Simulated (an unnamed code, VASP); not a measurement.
# Two plane-wave programs on MoS2

```
Mo S
1.0
     3.15332    0.00000    0.00000
    -1.57666    2.73086    0.00000
     0.00000    0.00000   22.09185
Mo S
3 6
Direct
  0.00000 0.00000 0.00022
  0.66667 0.33333 0.33356
  0.33333 0.66667 0.66689
  0.33333 0.66667 0.26353
  0.66667 0.33333 0.07024
  0.00000 0.00000 0.59687
  0.33333 0.66667 0.40358
  0.66667 0.33333 0.93020
  0.00000 0.00000 0.73691
```

Change from the starting cell: equal strain along all axes, cell held, atoms relaxed: -1.0 %.

Alike in both runs: task relaxation of the atoms; functional PBE; k mesh 12 × 12 × 2; occupations gaussian, width 0.02 eV; no spin polarisation.

|  | VASP | unnamed code |
| --- | --- | --- |
| version | VASP 6.6.1 | unnamed code |
| potentials or method | VASP PAW PBE potentials, release 64 (Mo_sv, S) | scalar-relativistic, plane waves, PAW |
| plane-wave cutoff (eV) | 520 | 420 |
| valence electrons in the cell | 78 | 78 |

```tsv
	VASP	unnamed code	unnamed code less VASP
gap on the k mesh at the Fermi level, each at its own relaxed structure (eV)	1.65	1.64	-0.008
```

The unnamed code's warnings: stress scf threshold loose.

How long it took:

- unnamed code: 90 s of wall time on 1 thread of an Intel Xeon Platinum 8259CL (Skylake/Cascade Lake), started by `dft run input.yaml --threads 1 --pin off --max-ram 2560MiB --backend cpu --events-out ev --progress --plain --runs-dir out`.

Each run was timed once on a shared host, so it is rough. The unnamed code's time covers its whole relaxation, of 4 steps. The unnamed code was a development build. These times show the scale of the cost.
